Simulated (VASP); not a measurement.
Write the native input for VASP 6.6.1 that does the following.

```yaml
Task: single point
Functional: r2SCAN
Potentials_or_basis: VASP PAW PBE potentials, release 64 (Si)
Cutoff: 520 eV
k_mesh: 9 × 9 × 9
Occupations: gaussian, width 0.1 eV
Spin: no spin polarisation
Dipole_correction: no
Further_INCAR_settings: ALGO = Normal; EDIFF = 1e-07; NBANDS = 36
```

Crystal: Si.

```
CELL_PARAMETERS angstrom
3.58425 2.06937 4.96087
-3.58425 2.06937 4.96087
0.00000 -4.13873 4.96087
ATOMIC_POSITIONS crystal
Si 0.02307 0.65986 0.02307
Si 0.02307 0.02307 0.65986
Si 0.65986 0.02307 0.02307
Si 0.97693 0.34014 0.97693
Si 0.34014 0.97693 0.97693
Si 0.97693 0.97693 0.34014
Si 0.26205 0.60333 0.26205
Si 0.26205 0.26205 0.60333
Si 0.60333 0.26205 0.26205
Si 0.73795 0.39667 0.73795
Si 0.39667 0.73795 0.73795
Si 0.73795 0.73795 0.39667
```

The input as run:

POSCAR

```
Si
1.0
    3.5842463861      2.0693656158      4.9608658917
   -3.5842463861      2.0693656158      4.9608658917
    0.0000000000     -4.1387312317      4.9608658917
Si
12
Direct
    0.0230748232      0.6598644419      0.0230748232
    0.0230748232      0.0230748232      0.6598644419
    0.6598644419      0.0230748232      0.0230748232
    0.9769251768      0.3401355581      0.9769251768
    0.3401355581      0.9769251768      0.9769251768
    0.9769251768      0.9769251768      0.3401355581
    0.2620506966      0.6033270354      0.2620506966
    0.2620506966      0.2620506966      0.6033270354
    0.6033270354      0.2620506966      0.2620506966
    0.7379493034      0.3966729646      0.7379493034
    0.3966729646      0.7379493034      0.7379493034
    0.7379493034      0.7379493034      0.3966729646
```

INCAR.step1

```
PREC     = Accurate       # precision mode
ENCUT    = 520            # plane-wave cutoff, eV
ISMEAR   = 0              # smearing method
SIGMA    = 0.1            # smearing width, eV
LREAL    = F              # projectors in reciprocal space
LASPH    = T              # aspherical terms in the spheres
NELM     = 80             # most SCF steps
NBANDS   = 36             # bands
GGA      = PE             # functional
ALGO     = Normal         # electronic algorithm
EDIFF    = 1E-4           # SCF threshold, eV
LWAVE    = T              # write WAVECAR
LCHARG   = F              # write CHGCAR
```

INCAR.step2

```
PREC     = Accurate       # precision mode
ENCUT    = 520            # plane-wave cutoff, eV
EDIFF    = 1E-7           # SCF threshold, eV
ISMEAR   = 0              # smearing method
SIGMA    = 0.1            # smearing width, eV
LREAL    = F              # projectors in reciprocal space
LASPH    = T              # aspherical terms in the spheres
NELM     = 80             # most SCF steps
ALGO     = Normal         # electronic algorithm
ISIF     = 2              # what is computed and relaxed
LWAVE    = F              # write WAVECAR
LCHARG   = F              # write CHGCAR
METAGGA  = R2SCAN         # meta-GGA
LMIXTAU  = T            
NBANDS   = 36             # bands
ISTART   = 1
```

KPOINTS

```
Automatic mesh
0
Gamma
  9 9 9
```

Potentials or basis: VASP PAW PBE potentials, release 64 (Si).

Command:

```sh
$ cat potpaw_PBE.64/Si/POTCAR > POTCAR
$ cp INCAR.step1 INCAR
$ mpirun -np 1 vasp_std > vasp.out
$ cp INCAR.step2 INCAR
$ mpirun -np 1 vasp_std > vasp.out
```

Results of the run:

| Quantity | Value |
| --- | --- |
| Pressure | -0.1 GPa |
| Largest force | 0.009 eV/Å |
| Band gap on the k mesh | zero (bands 24 and 25 overlap by 0.41 eV) |

Caveat: semilocal functionals underestimate gaps, and a narrow one can read as zero; the PAW data sets were made with another functional, which shifts forces and pressure a little.

Wall time 43 min on 1 thread of Oxide Virtual Turin-like Processor, on a shared host, peak memory 0.61 GiB.
